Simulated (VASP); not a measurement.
LaHg:

```
Hg La
1.0
     3.96807    0.00000    0.00000
     0.00000    3.96807    0.00000
     0.00000    0.00000    3.96807
Hg La
1 1
Direct
  0.00000 0.00000 0.00000
  0.50000 0.50000 0.50000
```

| Quantity | Value |
| --- | --- |
| Program | VASP 6.6.1 |
| Task | relaxation of cell and atoms |
| Functional | PBEsol |
| Potentials or basis | VASP PAW PBE potentials, release 64 (Hg, La) |
| Cutoff | 500 eV |
| k mesh | 9 × 9 × 9 |
| Occupations | fermi-dirac, width 0.0789 eV |
| Spin | no spin polarisation |

At the start: pressure -4.6 GPa; volume 31.24 Å³/atom.

**Question.** How do energy, volume and symmetry change on relaxing?

**Answer.** Over 3 steps the energy falls by 44.9 meV/atom and the volume is 28.35 Å³/atom (-9.3 %); space group Pm-3m (No. 221, to 0.1 Å) before and after.

Step by step:
```csv
step,energy change (eV),largest force (eV/Å),pressure (GPa),volume (Å³)
1,0.0000,0.0000,-4.55,62.48
2,-0.0773,0.0000,2.15,54.79
3,-0.0897,0.0000,0.01,56.69
```

Final structure:
```cif
data_structure
_symmetry_space_group_name_H-M 'P 1'
_symmetry_Int_Tables_number 1
_cell_length_a 3.8416
_cell_length_b 3.8416
_cell_length_c 3.8416
_cell_angle_alpha 90.000
_cell_angle_beta 90.000
_cell_angle_gamma 90.000
_cell_volume 56.69
loop_
_atom_site_label
_atom_site_type_symbol
_atom_site_fract_x
_atom_site_fract_y
_atom_site_fract_z
_atom_site_occupancy
Hg1 Hg 0.00000 0.00000 0.00000 1
La1 La 0.50000 0.50000 0.50000 1
```

Caveat: the PAW data sets were made with another functional, which shifts forces and pressure a little.

Time and hardware: the PBEsol cell relaxation behind this (2 atoms in its input) took 2.4 min of wall time on one MPI rank of Intel Xeon 8481C. Command: `mpirun -np 1 vasp_std > vasp.out`. The host was shared with other jobs, which can slow a run.
